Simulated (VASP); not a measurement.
Runs of VASP 6.6.1 on AgI (Iodargyrite). The structure is that of space group P6_3mc (No. 186), or close to it. The cells are those of the table. 

```csv
cell,gap on the mesh (eV),pressure (GPa),largest force (eV/Å)
"a = 4.620, b = 4.620, c = 7.570 Å, angles 90.0, 90.0, 120.0°, 4 atoms",1.12,-2.9,(c)
"a = 4.650, b = 4.650, c = 7.619 Å, angles 90.0, 90.0, 120.0°, 4 atoms",1.12,(b),0.06
"a = 4.559, b = 4.559, c = 7.470 Å, angles 90.0, 90.0, 120.0°, 4 atoms",1.13,-1.8,(a)
"a = 4.528, b = 4.528, c = 7.418 Å, angles 90.0, 90.0, 120.0°, 4 atoms",1.13,-1.1,0.09
```

Alike in all rows: task single point; level LDA; potentials or basis VASP PAW LDA potentials, release 64 (I, Ag); no spin polarisation; k mesh 7 × 7 × 4; cutoff (eV) 500; smearing fermi-dirac 0.05 eV.

Task: Estimate the missing entries.

Result: (a) 0.08; (b) -3.4; (c) 0.07.

Caveats: spin-orbit coupling is left out, which moves the levels of the heavy elements.

A k mesh can miss the band edges, and the runs leave out spin-orbit coupling on Ag, I.

Cost: 4 timed runs behind this (LDA single point; inputs of 4 atoms) needed 31 to 32 s of wall time each, on one MPI rank of AMD EPYC 9R45 (Zen 5). Launch command: `mpirun -np 1 vasp_std > vasp.out`. The hosts were shared, so the times are rough.
